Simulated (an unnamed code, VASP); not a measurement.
## One calculation of AgI, two programs

The input POSCAR:

```
AgI
1.0
    0.0000000000      3.2885749246      3.2885749246
    3.2885749246      0.0000000000      3.2885749246
    3.2885749246      3.2885749246      0.0000000000
Ag I
1 1
Direct
    0.0000000000      0.0000000000      0.0000000000
    0.2500000000      0.2500000000      0.2500000000
```

The input INCAR.step1:

```
SYSTEM = AgI
  PREC = Accurate
  ENCUT = 400
  EDIFF = 1E-5
  ISMEAR = 0
  SIGMA = 0.01
  LREAL = .False.
  LASPH = .True.
  NELM = 120
  ALGO = Normal
  ISIF = 2
  LWAVE = .True.
  LCHARG = .False.
  NBANDS = 16
  GGA = PE
  GGA_COMPAT = .False.
```

File INCAR.step2:

```
SYSTEM = AgI
  PREC = Accurate
  ENCUT = 400
  EDIFF = 1E-6
  ISMEAR = 0
  SIGMA = 0.01
  LREAL = .False.
  LASPH = .True.
  NELM = 120
  ALGO = Normal
  ISIF = 2
  LWAVE = .False.
  LCHARG = .False.
  GGA = PE
  LHFCALC = .True.
  AEXX = 0.4
  HFSCREEN = 0.5
  PRECFOCK = Normal
  NBANDS = 16
  ISTART = 1
  GGA_COMPAT = .False.
```

File KPOINTS:

```
Automatic mesh
0
Gamma
  4 4 4
  0 0 0
```

Input for the unnamed code:

```yaml
crystal:
  lattice:
    - [0.0, 3.2885749246, 3.2885749246]
    - [3.2885749246, 0.0, 3.2885749246]
    - [3.2885749246, 3.2885749246, 0.0]
  atoms:
    - { symbol: Ag, position: [0.0, 0.0, 0.0] }
    - { symbol: I, position: [0.25, 0.25, 0.25] }
kpoints:
  mp_grid: { grid: [4, 4, 4] }
hamiltonian:
  xc: { exchange: pbe, correlation: pbe, exx: { coeff: 0.4, omega: 0.5 } }
scf:
  occupations: { method: fixed }
  n_extra_bands: 4
output:
  forces: true
  stress: true
  eigenvalues: true
```

Alike in both runs: task single point; functional PBE-based screened hybrid with a share of 0.4 of exact exchange and HFSCREEN = 0.5; k mesh 4 × 4 × 4; no spin polarisation.

```csv
,VASP,unnamed code
version,VASP 6.6.1,unnamed code
potentials or method,"VASP PAW PBE potentials, release 64 (Ag, I)",plane waves
plane-wave cutoff (eV),400,420
occupations,"gaussian, width 0.01 eV",fixed
valence electrons in the cell,18,36
```

```tsv
	VASP	unnamed code	unnamed code less VASP
gap on the k mesh at the Fermi level (eV)	2.36	2.40	+0.040
pressure (GPa)	0.6	0.8	+0.21
```

VASP's potentials were made for PBE, not for PBE-based screened hybrid. VASP's potentials hold 18 valence electrons a cell and the unnamed code's 36, so a difference there can come from the potentials and not from the codes. The unnamed code's warnings: stress exchange threshold loose, stress scf threshold loose.

Neither program's run includes spin-orbit coupling.

How long it took:

- unnamed code: 18 s of wall time on 4 threads of an Arm Neoverse N1, started by `dft run input.yaml --threads 4 --pin off --max-ram 3686MiB --backend cpu --events-out ev --progress --plain --runs-dir out`.

Each run was timed once on a host shared with other jobs, which can slow it. A time includes anything else that the run computed. The unnamed code was a development build.
